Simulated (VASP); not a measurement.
# CoO (I4/mmm) in VASP: notebook

The runs below take CoO through single point, with PBE.

Everything below comes from runs of VASP 6.6.1. Logs are shortened: lines on timing, memory, paths and dates and some standing lists are left out, and cuts for length are marked.

## Step 1: The cell of the first run

It takes space group I4/mmm (No. 139, tetragonal). The conventional cell has a = 3.008 Å, b = 3.008 Å, c = 4.236 Å, α = 90.00°, β = 90.00°, γ = 90.00°. Co (site symmetry 4/mmm) has 6 O at 2.12 to 2.13 Å within 2.8 Å. Within 2.8 Å of O (site symmetry 4/mmm) lie 6 Co at 2.12 to 2.13 Å.

## Step 2: Single point, PBE, collinear spin, ferromagnetic start

INCAR reads:

```
PREC     = Accurate       # precision mode
ENCUT    = 700            # plane-wave cutoff, eV
EDIFF    = 1E-6           # SCF threshold, eV
ISMEAR   = -1             # smearing method
SIGMA    = 0.05           # smearing width, eV
LREAL    = F              # projectors in reciprocal space
LASPH    = T              # aspherical terms in the spheres
NELM     = 200            # most SCF steps
ALGO     = Normal         # electronic algorithm
ISIF     = 2              # what is computed and relaxed
LWAVE    = F              # write WAVECAR
LCHARG   = F              # write CHGCAR
ISPIN    = 2              # spin polarisation
MAGMOM   = 2 0            # initial moments
LORBIT   = 11             # projections on sites
LMAXMIX  = 4              # l up to which the mixer works
GGA      = PE             # functional
NBANDS   = 22             # bands
GGA_COMPAT= F
```

KPOINTS reads:

```
Automatic mesh
0
Gamma
  12 12 12
```

POSCAR reads:

```
CoO
1.0
   -1.5040831668      1.5040831668      2.1181591754
    1.5040831668     -1.5040831668      2.1181591754
    1.5040831668      1.5040831668     -2.1181591754
Co O
1 1
Direct
    0.0000000000      0.0000000000      0.0000000000
    0.5000000000      0.5000000000      0.0000000000
```

Potentials or basis: VASP PAW PBE potentials, release 64 (Co_sv, O).

Run with:

```
$ cat potpaw_PBE.64/Co_sv/POTCAR potpaw_PBE.64/O/POTCAR > POTCAR
$ mpirun -np 1 vasp_std > vasp.out
```

OUTCAR:

```text
PREC = Accurate
   ENCUT = 700
   EDIFF = 1E-6
   ISMEAR = -1
   LREAL = F
   LASPH = T
   NELM = 200
   ISIF = 2
   ISPIN = 2
   LORBIT = 11
   GGA = PE

 ion  position               nearest neighbor table
   1  0.000  0.000  0.000-   2 2.12   2 2.12   2 2.13   2 2.13   2 2.13   2 2.13
   2  0.500  0.500  0.000-   1 2.12   1 2.12   1 2.13   1 2.13   1 2.13   1 2.13

  LATTYP: Found a body centered tetragonal cell.
 ALAT       =     3.0081663336
 C/A-ratio  =     1.4082726422

  Lattice vectors:

 A1 = (  -1.5040831668,   1.5040831668,   2.1181591754)
 A2 = (   1.5040831668,  -1.5040831668,   2.1181591754)
 A3 = (   1.5040831668,   1.5040831668,  -2.1181591754)

Analysis of symmetry for initial positions (statically):
=====================================================================
 Subroutine PRICEL returns:
 Original cell was already a primitive cell.

 Routine SETGRP: Setting up the symmetry group for a
 body centered tetragonal supercell.

 Subroutine GETGRP returns: Found 16 space group operations
 (whereof 16 operations were pure point group operations)
 out of a pool of 16 trial point group operations.

The static configuration has the point symmetry D_4h.

Analysis of symmetry for dynamics (positions and initial velocities):
=====================================================================
 Subroutine PRICEL returns:
 Original cell was already a primitive cell.

 Routine SETGRP: Setting up the symmetry group for a
 body centered tetragonal supercell.

 Subroutine GETGRP returns: Found 16 space group operations
 (whereof 16 operations were pure point group operations)
 out of a pool of 16 trial point group operations.

The dynamic configuration has the point symmetry D_4h.

Analysis of structural, dynamic, and magnetic symmetry:
=====================================================================
 Subroutine PRICEL returns:
 Original cell was already a primitive cell.

 Routine SETGRP: Setting up the symmetry group for a
 body centered tetragonal supercell.

 Subroutine GETGRP returns: Found 16 space group operations
 (whereof 16 operations were pure point group operations)
 out of a pool of 16 trial point group operations.

The overall configuration has the point symmetry D_4h.

 Subroutine INISYM returns: Found 16 space group operations
 (whereof 16 operations are pure point group operations),
 and found     1 'primitive' translations

----------------------------------------------------------------------------------------

                                     Primitive cell

  volume of cell :      19.1674

  direct lattice vectors                    reciprocal lattice vectors
    -1.504083167  1.504083167  2.118159175     0.000000000  0.332428426  0.236054025
     1.504083167 -1.504083167  2.118159175     0.332428426  0.000000000  0.236054025
     1.504083167  1.504083167 -2.118159175     0.332428426  0.332428426  0.000000000

  length of vectors
     3.001854533  3.001854533  3.001854533     0.407713332  0.407713332  0.470124789

  position of ions in fractional coordinates (direct lattice)
     0.000000000  0.000000000  0.000000000
     0.500000000  0.500000000  0.000000000

  ion indices of the primitive-cell ions
   primitive index   ion index
                 1           1
                 2           2

----------------------------------------------------------------------------------------

 KPOINTS: Automatic mesh

Automatic generation of k-mesh.
 Grid dimensions read from file:
 generate k-points for:   12   12   12

 Generating k-lattice:

  Cartesian coordinates                     Fractional coordinates (reciprocal lattice)
     0.000000000  0.027702369  0.019671169     0.083333333  0.000000000  0.000000000
     0.027702369  0.000000000  0.019671169     0.000000000  0.083333333  0.000000000
     0.027702369  0.027702369  0.000000000     0.000000000  0.000000000  0.083333333

  Length of vectors
     0.033976111  0.033976111  0.039177066

  Shift w.r.t. Gamma in fractional coordinates (k-lattice)
     0.000000000  0.000000000  0.000000000

 Subroutine IBZKPT returns following result:
 ===========================================

 Found    163 irreducible k-points:

 Following reciprocal coordinates:
            Coordinates               Weight
  0.000000  0.000000  0.000000      1.000000
  0.083333  0.000000  0.000000      8.000000
  0.166667 -0.000000  0.000000      8.000000
  0.250000  0.000000 -0.000000      8.000000
  0.333333  0.000000  0.000000      8.000000
  0.416667  0.000000 -0.000000      8.000000
[... 16 lines left out ...]
  0.500000  0.166667 -0.000000     16.000000
 -0.416667  0.166667  0.000000     16.000000
 [... further k-points ...]
   k-points           NKPTS =    163   k-points in BZ     NKDIM =    163   number of bands    NBANDS=     22
   number of dos      NEDOS =    301   number of ions     NIONS =      2
   total plane-waves  NPLWV =  21952
   dimension x,y,z NGX =    28 NGY =   28 NGZ =   28
   dimension x,y,z NGXF=    56 NGYF=   56 NGZF=   56
   ions per type =               1   1
   NGX,Y,Z   is equivalent  to a cutoff of  15.51, 15.51, 15.51 a.u.
   NGXF,Y,Z  is equivalent  to a cutoff of  31.01, 31.01, 31.01 a.u.
 SYSTEM =  unknown system
   PREC   = accura    normal or accurate (medium, high low for compatibility)
   ISTART =      0    job   : 0-new  1-cont  2-samecut
   ICHARG =      2    charge: 1-file 2-atom 10-const
   ISPIN  =      2    spin polarized calculation?
   LNONCOLLINEAR =      F non collinear calculations
   LSORBIT =      F    spin-orbit coupling
   LASPH  =      T    aspherical Exc in radial PAW
   ENCUT  =  700.0 eV  51.45 Ry    7.17 a.u.   6.48  6.48  6.48*2*pi/ulx,y,z
   NELM   =    200;   NELMIN=  2; NELMDL= -5     # of ELM steps
   EDIFF  = 0.1E-05   stopping-criterion for ELM
   LREAL  =      F    real-space projection
   EDIFFG = 0.1E-04   stopping-criterion for IOM
   NSW    =      0    number of steps for IOM
   IBRION =     -1    ionic relax: 0-MD 1-quasi-New 2-CG
   NFREE  =      0    steps in history (QN), initial steepest desc. (CG)
   ISIF   =      2    stress and relaxation
   ISYM   =      2    0-nonsym 1-usesym 2-fastsym
   POTIM  = 0.5000    time-step for ionic-motion
   TEBEG  =    0.0;   TEEND  =   0.0 temperature during run
   PSTRESS=    0.0 pullay stress
   NELECT =      23.0000    total number of electrons
   NUPDOWN=      -1.0000    fix difference up-down
   EMIN   =  10.00;   EMAX   =-10.00  energy-range for DOS
   EFERMI =   0.00;   METHOD = LEGACY
   ISMEAR =    -1;   SIGMA  =   0.05  broadening in eV -4-tet -1-fermi 0-gaus
   EFERMI_NEDOS =   21; number of points for ismear=-14 and -15
   IALGO  =     38    algorithm
   IMIX   =      4    mixing-type and parameters
     AMIX     =   0.40;   BMIX     =  1.00
     AMIX_MAG =   1.60;   BMIX_MAG =  1.00
  volume/ion in A,a.u.               =       9.58        64.67
  Fermi-wavevector in a.u.,A,eV,Ry     =   1.739656  3.287473 41.176707  3.026403
  Thomas-Fermi vector in A             =   2.812455
   LORBIT       =     11    0 simple, 1 ext, 2 COOP (PROOUT), +10 PAW based schemes
   GGA     = PE    functional components
   LHFCALC =     F    Hartree Fock is set to
   AEXX    =    0.0000 exact exchange contribution
   IVDW    =     0    specifies the selected vdW correction
   LEPSILON=     F    determine dielectric tensor
   LRPA    =     F    only Hartree local field effects (RPA)
 spin polarized calculation
  energy-cutoff  :      700.00
  volume of cell :       19.17
 maximum number of plane-waves:       853
 NGX is ok and might be reduce to    28

 number of electron      23.0000009 magnetization       2.9127711

 Free energy of the ion-electron system (eV)
  ---------------------------------------------------
  ext. energy  EPLUGINS =         0.00000000
  ---------------------------------------------------
  free energy    TOTEN  =       -13.14753352 eV

  energy without entropy =      -13.11333769  energy(sigma->0) =      -13.13043561

 E-fermi :   9.0475     XC(G=0): -12.7397

 val. band max:        9.0464162503   @ k =  -0.1667   0.3333   0.1667
 cond. band min:       9.0476110353   @ k =   0.2500   0.2500  -0.0000
 fundamental gap:      0.0011947850
 Fermi energy:         9.0474701019

 spin component 1

 k-point     1 :       0.0000    0.0000    0.0000
  band No.  band energies     occupation
      1     -87.8558      1.00000
      2     -51.1251      1.00000
      3     -51.0959      1.00000
      4     -51.0959      1.00000
      5     -11.2669      1.00000
      6       5.7564      1.00000
[... 14 lines left out ...]
     21      30.6025      0.00000
     22      33.7864      0.00000
[... 552 lines left out ...]
  band No.  band energies     occupation
      1     -87.8523      1.00000
      2     -51.1423      1.00000
      3     -51.1164      1.00000
      4     -51.1039      1.00000
      5     -10.1867      1.00000
      6       1.6516      1.00000
[... 14 lines left out ...]
     21      36.2961      0.00000
     22      37.8400      0.00000

 [... further k-points ...]

 spin component 2

 k-point     1 :       0.0000    0.0000    0.0000
  band No.  band energies     occupation
      1     -84.8009      1.00000
      2     -48.1317      1.00000
      3     -48.1193      1.00000
      4     -48.1193      1.00000
      5     -10.7719      1.00000
      6       6.3816      1.00000
[... 14 lines left out ...]
     21      31.6098      0.00000
     22      34.6748      0.00000
[... 552 lines left out ...]
  band No.  band energies     occupation
      1     -84.7969      1.00000
      2     -48.1590      1.00000
      3     -48.1367      1.00000
      4     -48.1288      1.00000
      5      -9.6497      1.00000
      6       2.2611      1.00000
[... 14 lines left out ...]
     21      36.7062      0.00000
     22      38.2853      0.00000

 [... further k-points ...]

------------------------ aborting loop because EDIFF is reached ----------------------------------------

  FORCE on cell =-STRESS in cart. coord.  units (eV):
  Direction    XX          YY          ZZ          XY          YZ          ZX
  --------------------------------------------------------------------------------------
  -------------------------------------------------------------------------------------
  Total       -0.1280101     -0.1280101     -0.1192300      0.0000000      0.0000000      0.0000000
  in kB      -10.7002123    -10.7002123     -9.9662982      0.0000000      0.0000000      0.0000000
  external PRESSURE =     -10.4555743 kB  Pullay stress =       0.0000000 kB

 VOLUME and BASIS-vectors are now :
 -----------------------------------------------------------------------------
  energy-cutoff  :      700.00
  volume of cell :       19.17
      direct lattice vectors                 reciprocal lattice vectors
    -1.504083167  1.504083167  2.118159175     0.000000000  0.332428426  0.236054025
     1.504083167 -1.504083167  2.118159175     0.332428426  0.000000000  0.236054025
     1.504083167  1.504083167 -2.118159175     0.332428426  0.332428426  0.000000000

 POSITION                                       TOTAL-FORCE (eV/Angst)
 -----------------------------------------------------------------------------------
      0.00000      0.00000      0.00000         0.000000      0.000000     -0.000000
      0.00000      0.00000      2.11816         0.000000     -0.000000      0.000000
 -----------------------------------------------------------------------------------
    total drift:                                0.000000     -0.000000     -0.000000

  FREE ENERGIE OF THE ION-ELECTRON SYSTEM (eV)
  ---------------------------------------------------
  free  energy   TOTEN  =       -13.1475335211 eV

  energy  without entropy=      -13.1133376896  energy(sigma->0) =      -13.13043561

 total charge

# of ion       s       p       d       tot
------------------------------------------
    1        2.142   6.063   6.671  14.877
    2        1.551   3.434   0.000   4.985
--------------------------------------------------
tot          3.694   9.497   6.671  19.863

 magnetization (x)

# of ion       s       p       d       tot
------------------------------------------
    1        0.014   0.010   2.490   2.514
    2        0.029   0.265   0.000   0.294
--------------------------------------------------
tot          0.043   0.275   2.490   2.808
```

Wall time 7.4 min (1 thread of Intel Xeon Platinum 8259CL at 2.50GHz (Skylake/Cascade Lake), shared host); peak memory 0.29 GiB.

Results:

```yaml
Free_energy: -13.1475 eV
Pressure: -1.0 GPa
Net_moment: 2.91 μB per cell
Site_moments: Co +2.51; O +0.29 μB
Valence_electrons_inside_the_program's_atomic_spheres: Co 14.88; O 4.99
```

Caveat: a cell with one magnetic atom can't hold antiferromagnetic order, which such compounds often take; semilocal functionals often make such compounds metallic where correlation or magnetic order opens a gap, which also shifts bond lengths.

## Step 3: Single point, PBE, collinear spin, ferromagnetic start

This run uses another cell than the first one, of 9.97 Å³/atom.

INCAR reads:

```
PREC = Accurate
ENCUT = 700
EDIFF = 1E-6
ISMEAR = -1
SIGMA = 0.05
LREAL = False
LASPH = True
NELM = 200
ALGO = Normal
ISIF = 2
LWAVE = False
LCHARG = False
ISPIN = 2
MAGMOM = 2 0
LORBIT = 11
LMAXMIX = 4
GGA = PE
NBANDS = 22
GGA_COMPAT = False
```

KPOINTS is that of step 2.

POSCAR reads:

```
CoO
1.0
   -1.5278448268      1.5278448268      2.1349805184
    1.5278448268     -1.5278448268      2.1349805184
    1.5278448268      1.5278448268     -2.1349805184
Co O
1 1
Direct
    0.0000000000      0.0000000000      0.0000000000
    0.5000000000      0.5000000000      0.0000000000
```

Potentials or basis: VASP PAW PBE potentials, release 64 (Co_sv, O).

Run with:

```
$ cat potpaw_PBE.64/Co_sv/POTCAR potpaw_PBE.64/O/POTCAR > POTCAR
$ mpirun -np 1 vasp_std > vasp.out
```

Wall time 4.2 min (1 thread of AMD EPYC 7R13 (Zen 3), shared host); peak memory 0.26 GiB.

The run converged. Its results:

| Item | Value |
| --- | --- |
| Free energy | -13.1309 eV |
| Pressure | -7.3 GPa |
| Band gap on the k mesh | zero (filled and empty bands overlap) |
| Net moment | 2.97 μB per cell |
| Site moments | Co +2.55; O +0.31 μB |
| Valence electrons inside the program's atomic spheres | Co 14.85; O 4.97 |

Stress tensor (GPa, compression positive):
```
-7.26  0.00  0.00
 0.00 -7.26  0.00
 0.00  0.00 -7.40
```

Levels at points of the mesh, in eV from the Fermi level:
Spin up:
```
           k point  band 10  band 11  band 12  band 13  band 14  band 15  band 16  band 17
(0.00, 0.00, 0.00)    -3.06    -3.02    -3.02    -2.96     0.77    16.67    17.77    17.77
(0.50, 0.00, 0.00)    -2.36    -1.84    -0.03     0.04     4.93     8.99    13.02    13.28
(0.50, 0.50, 0.00)    -2.97    -2.50    -2.14    -2.05     5.57     9.52    11.51    15.27
(0.50, 0.50, 0.50)    -2.93    -2.51    -2.15    -2.15     5.59     9.67    11.40    15.22
```
Spin down:
| k point | band 7 | band 8 | band 9 | band 10 | band 11 | band 12 | band 13 | band 14 |
| --- | --- | --- | --- | --- | --- | --- | --- | --- |
| (0.00, 0.00, 0.00) | -2.45 | -2.45 | -1.05 | -1.05 | -1.02 | 0.10 | 0.15 | 1.32 |
| (0.50, 0.00, 0.00) | -4.46 | -4.42 | -0.13 | -0.08 | 0.18 | 2.64 | 2.67 | 5.22 |
| (0.50, 0.50, 0.00) | -3.73 | -3.62 | -2.10 | 0.10 | 0.15 | 0.56 | 1.00 | 6.44 |
| (0.50, 0.50, 0.50) | -3.71 | -3.71 | -2.12 | 0.14 | 0.14 | 0.63 | 0.96 | 6.44 |

Caveat: the cell stands under tension; a cell with one magnetic atom can't hold antiferromagnetic order, which such compounds often take; semilocal functionals often make such compounds metallic where correlation or magnetic order opens a gap, which also shifts bond lengths.
